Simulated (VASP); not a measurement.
# Al in VASP: single point with PBE

Aim: the single point of Al with PBE.

Program: VASP 6.6.1. These are calculated values, not measurements. Logs are shortened: lines on timing, memory, paths and dates and some standing lists are left out, and cuts for length are marked.

## Step 1: The cell of the first run

The cell holds a sublattice, 1 atom: a = 8.134 Å, b = 8.134 Å, c = 8.134 Å, α = 60.00°, β = 60.00°, γ = 60.00°.

## Step 2: Single point, PBE

INCAR reads:

```
SYSTEM = Al
  PREC = Accurate
  ENCUT = 400
  EDIFF = 1E-6
  ISMEAR = 0
  SIGMA = 0.1
  LREAL = .False.
  LASPH = .True.
  NELM = 120
  ALGO = Normal
  ISIF = 2
  LWAVE = .False.
  LCHARG = .True.
  GGA = PE
  LELF = .True.
  LVHAR = .True.
  NBANDS = 8
  GGA_COMPAT = .False.
```

KPOINTS reads:

```
Automatic mesh
0
Gamma
  4 4 4
  0 0 0
```

POSCAR reads:

```
Al
1.0
    0.0000000000      5.7519390000      5.7519390000
    5.7519390000      0.0000000000      5.7519390000
    5.7519390000      5.7519390000      0.0000000000
Al
1
Direct
    0.0000000000      0.0000000000      0.0000000000
```

Potentials or basis: VASP PAW PBE potentials, release 64 (Al).

Command:

```
> cat potpaw_PBE.64/Al/POTCAR > POTCAR
> mpirun -np 1 vasp_std > vasp.out
```

OUTCAR:

```text
SYSTEM = Al
   PREC = Accurate
   ENCUT = 400
   EDIFF = 1E-6
   ISMEAR = 0
   LREAL = .False.
   LASPH = .True.
   NELM = 120
   ISIF = 2
   GGA = PE

 ion  position               nearest neighbor table
   1  0.000  0.000  0.000-

  LATTYP: Found a face centered cubic cell.
 ALAT       =    11.5038780000

  Lattice vectors:

 A1 = (   0.0000000000,   5.7519390000,   5.7519390000)
 A2 = (   5.7519390000,   0.0000000000,   5.7519390000)
 A3 = (   5.7519390000,   5.7519390000,   0.0000000000)

Analysis of symmetry for initial positions (statically):
=====================================================================
 Subroutine PRICEL returns:
 Original cell was already a primitive cell.

 Routine SETGRP: Setting up the symmetry group for a
 face centered cubic supercell.

 Subroutine GETGRP returns: Found 48 space group operations
 (whereof 48 operations were pure point group operations)
 out of a pool of 48 trial point group operations.

The static configuration has the point symmetry O_h .

Analysis of symmetry for dynamics (positions and initial velocities):
=====================================================================
 Subroutine PRICEL returns:
 Original cell was already a primitive cell.

 Routine SETGRP: Setting up the symmetry group for a
 face centered cubic supercell.

 Subroutine GETGRP returns: Found 48 space group operations
 (whereof 48 operations were pure point group operations)
 out of a pool of 48 trial point group operations.

The dynamic configuration has the point symmetry O_h .

 Subroutine INISYM returns: Found 48 space group operations
 (whereof 48 operations are pure point group operations),
 and found     1 'primitive' translations

----------------------------------------------------------------------------------------

                                     Primitive cell

  volume of cell :     380.6035

  direct lattice vectors                    reciprocal lattice vectors
     0.000000000  5.751939000  5.751939000    -0.086927208  0.086927208  0.086927208
     5.751939000  0.000000000  5.751939000     0.086927208 -0.086927208  0.086927208
     5.751939000  5.751939000  0.000000000     0.086927208  0.086927208 -0.086927208

  length of vectors
     8.134470144  8.134470144  8.134470144     0.150562341  0.150562341  0.150562341

  position of ions in fractional coordinates (direct lattice)
     0.000000000  0.000000000  0.000000000

  ion indices of the primitive-cell ions
   primitive index   ion index
                 1           1

----------------------------------------------------------------------------------------

 KPOINTS: Automatic mesh

Automatic generation of k-mesh.
 Grid dimensions read from file:
 generate k-points for:    4    4    4

 Generating k-lattice:

  Cartesian coordinates                     Fractional coordinates (reciprocal lattice)
    -0.021731802  0.021731802  0.021731802     0.250000000  0.000000000  0.000000000
     0.021731802 -0.021731802  0.021731802     0.000000000  0.250000000  0.000000000
     0.021731802  0.021731802 -0.021731802     0.000000000  0.000000000  0.250000000

  Length of vectors
     0.037640585  0.037640585  0.037640585

  Shift w.r.t. Gamma in fractional coordinates (k-lattice)
     0.000000000  0.000000000  0.000000000

 Subroutine IBZKPT returns following result:
 ===========================================

 Found      8 irreducible k-points:

 Following reciprocal coordinates:
            Coordinates               Weight
  0.000000  0.000000  0.000000      1.000000
  0.250000  0.000000  0.000000      8.000000
  0.500000  0.000000  0.000000      4.000000
  0.250000  0.250000  0.000000      6.000000
  0.500000  0.250000  0.000000     24.000000
 -0.250000  0.250000  0.000000     12.000000
  0.500000  0.500000  0.000000      3.000000
 -0.250000  0.500000  0.250000      6.000000
   k-points           NKPTS =      8   k-points in BZ     NKDIM =      8   number of bands    NBANDS=      8
   number of dos      NEDOS =    301   number of ions     NIONS =      1
   total plane-waves  NPLWV = 157464
   dimension x,y,z NGX =    54 NGY =   54 NGZ =   54
   dimension x,y,z NGXF=   108 NGYF=  108 NGZF=  108
   ions per type =               1
   NGX,Y,Z   is equivalent  to a cutoff of  11.04, 11.04, 11.04 a.u.
   NGXF,Y,Z  is equivalent  to a cutoff of  22.07, 22.07, 22.07 a.u.
 SYSTEM =  Al
   PREC   = accura    normal or accurate (medium, high low for compatibility)
   ISTART =      0    job   : 0-new  1-cont  2-samecut
   ICHARG =      2    charge: 1-file 2-atom 10-const
   ISPIN  =      1    spin polarized calculation?
   LNONCOLLINEAR =      F non collinear calculations
   LSORBIT =      F    spin-orbit coupling
   LASPH  =      T    aspherical Exc in radial PAW
   ENCUT  =  400.0 eV  29.40 Ry    5.42 a.u.  13.27 13.27 13.27*2*pi/ulx,y,z
   NELM   =    120;   NELMIN=  2; NELMDL= -5     # of ELM steps
   EDIFF  = 0.1E-05   stopping-criterion for ELM
   LREAL  =      F    real-space projection
   EDIFFG = 0.1E-04   stopping-criterion for IOM
   NSW    =      0    number of steps for IOM
   IBRION =     -1    ionic relax: 0-MD 1-quasi-New 2-CG
   NFREE  =      0    steps in history (QN), initial steepest desc. (CG)
   ISIF   =      2    stress and relaxation
   ISYM   =      2    0-nonsym 1-usesym 2-fastsym
   POTIM  = 0.5000    time-step for ionic-motion
   TEBEG  =    0.0;   TEEND  =   0.0 temperature during run
   PSTRESS=    0.0 pullay stress
   NELECT =       3.0000    total number of electrons
   NUPDOWN=      -1.0000    fix difference up-down
   EMIN   =  10.00;   EMAX   =-10.00  energy-range for DOS
   EFERMI =   0.00;   METHOD = LEGACY
   ISMEAR =     0;   SIGMA  =   0.10  broadening in eV -4-tet -1-fermi 0-gaus
   EFERMI_NEDOS =   21; number of points for ismear=-14 and -15
   IALGO  =     38    algorithm
   IMIX   =      4    mixing-type and parameters
     AMIX     =   0.40;   BMIX     =  1.00
     AMIX_MAG =   1.60;   BMIX_MAG =  1.00
  volume/ion in A,a.u.               =     380.60      2568.44
  Fermi-wavevector in a.u.,A,eV,Ry     =   0.325805  0.615682  1.444243  0.106149
  Thomas-Fermi vector in A             =   1.217118
   LORBIT       =      0    0 simple, 1 ext, 2 COOP (PROOUT), +10 PAW based schemes
   GGA     = PE    functional components
   LHFCALC =     F    Hartree Fock is set to
   AEXX    =    0.0000 exact exchange contribution
   IVDW    =     0    specifies the selected vdW correction
   LEPSILON=     F    determine dielectric tensor
   LRPA    =     F    only Hartree local field effects (RPA)
 non-spin polarized calculation
 Gauss-broadening in eV      SIGMA  =   0.10
  energy-cutoff  :      400.00
  volume of cell :      380.60
 maximum number of plane-waves:      6934
 NGX is ok and might be reduce to    54
   NGX = 27   NGY = 27   NGZ = 27

 number of electron       3.0000000 magnetization

 Free energy of the ion-electron system (eV)
  ---------------------------------------------------
  ext. energy  EPLUGINS =         0.00000000
  ---------------------------------------------------
  free energy    TOTEN  =        -0.15276180 eV

  energy without entropy =       -0.07622638  energy(sigma->0) =       -0.11449409

 E-fermi :  -2.2254     XC(G=0):  -2.2366

 val. band max:       -2.2437763177   @ k =   0.5000   0.5000   0.0000
 cond. band min:      -2.2241634481   @ k =   0.5000   0.2500   0.0000
 fundamental gap:      0.0196128696
 Fermi energy:        -2.2254322803

 k-point     1 :       0.0000    0.0000    0.0000
  band No.  band energies     occupation
      1      -7.2043      2.00000
      2      -2.0417      0.00937
      3      -2.0417      0.00937
      4      -2.0417      0.00937
      5      -0.4114      0.00000
      6       1.7745      0.00000
      7       1.7745      0.00000
      8       1.7745      0.00000

 k-point     2 :       0.2500    0.0000    0.0000
  band No.  band energies     occupation
      1      -7.1999      2.00000
      2      -2.1636      0.38160
      3      -2.0544      0.01556
      4      -2.0544      0.01556
      5      -0.0685      0.00000
      6       1.3050      0.00000
      7       1.8010      0.00000
      8       1.8010      0.00000

 k-point     3 :       0.5000    0.0000    0.0000
  band No.  band energies     occupation
      1      -7.1955      2.00000
      2      -2.2632      1.40632
      3      -2.0667      0.02478
      4      -2.0667      0.02478
      5       0.3752      0.00000
      6       0.9652      0.00000
      7       1.6715      0.00000
      8       1.6715      0.00000

 k-point     4 :       0.2500    0.2500    0.0000
  band No.  band energies     occupation
      1      -7.1984      2.00000
      2      -2.1593      0.34998
      3      -2.0788      0.03805
      4      -2.0788      0.03805
      5       0.0441      0.00000
      6       1.2715      0.00000
      7       1.5519      0.00000
      8       1.9424      0.00000

 k-point     5 :       0.5000    0.2500    0.0000
  band No.  band energies     occupation
      1      -7.1940      2.00000
      2      -2.2242      0.98568
      3      -2.1266      0.16230
      4      -2.0910      0.05733
      5       0.5594      0.00000
      6       0.9950      0.00000
      7       1.2901      0.00000
      8       1.9120      0.00000

 k-point     6 :      -0.2500    0.2500    0.0000
  band No.  band energies     occupation
      1      -7.1955      2.00000
      2      -2.2049      0.77201
      3      -2.1316      0.18462
      4      -2.0671      0.02516
      5       0.3865      0.00000
      6       1.1884      0.00000
      7       1.2242      0.00000
      8       1.8649      0.00000

 k-point     7 :       0.5000    0.5000    0.0000
  band No.  band energies     occupation
      1      -7.1926      2.00000
      2      -2.2438      1.20469
      3      -2.1145      0.11673
      4      -2.1145      0.11673
      5       0.5608      0.00000
      6       1.0164      0.00000
      7       1.2534      0.00000
      8       2.2824      0.00000

 k-point     8 :      -0.2500    0.5000    0.2500
  band No.  band energies     occupation
      1      -7.1926      2.00000
      2      -2.1816      0.53566
      3      -2.1816      0.53566
      4      -2.1210      0.13979
      5       0.8717      0.00000
      6       1.1331      0.00000
      7       1.1331      0.00000
      8       1.3065      0.00000

------------------------ aborting loop because EDIFF is reached ----------------------------------------

  FORCE on cell =-STRESS in cart. coord.  units (eV):
  Direction    XX          YY          ZZ          XY          YZ          ZX
  --------------------------------------------------------------------------------------
  -------------------------------------------------------------------------------------
  Total       -0.1589146     -0.1589146     -0.1589146      0.0000000      0.0000000      0.0000000
  in kB       -0.6689623     -0.6689623     -0.6689623      0.0000000      0.0000000      0.0000000
  external PRESSURE =      -0.6689623 kB  Pullay stress =       0.0000000 kB

 VOLUME and BASIS-vectors are now :
 -----------------------------------------------------------------------------
  energy-cutoff  :      400.00
  volume of cell :      380.60
      direct lattice vectors                 reciprocal lattice vectors
     0.000000000  5.751939000  5.751939000    -0.086927208  0.086927208  0.086927208
     5.751939000  0.000000000  5.751939000     0.086927208 -0.086927208  0.086927208
     5.751939000  5.751939000  0.000000000     0.086927208  0.086927208 -0.086927208

 POSITION                                       TOTAL-FORCE (eV/Angst)
 -----------------------------------------------------------------------------------
      0.00000      0.00000      0.00000         0.000000      0.000000      0.000000
 -----------------------------------------------------------------------------------
    total drift:                               -0.000000      0.000000      0.000000

  FREE ENERGIE OF THE ION-ELECTRON SYSTEM (eV)
  ---------------------------------------------------
  free  energy   TOTEN  =        -0.1527617965 eV

  energy  without entropy=       -0.0762263817  energy(sigma->0) =       -0.11449409
```

It took 37 s on 1 thread of Intel Xeon Platinum 8259CL at 2.50GHz (Skylake/Cascade Lake), shared host; peak memory 0.38 GiB.

Results:

| Property | Result |
| --- | --- |
| Free energy | -0.1528 eV |
| Pressure | -0.1 GPa |
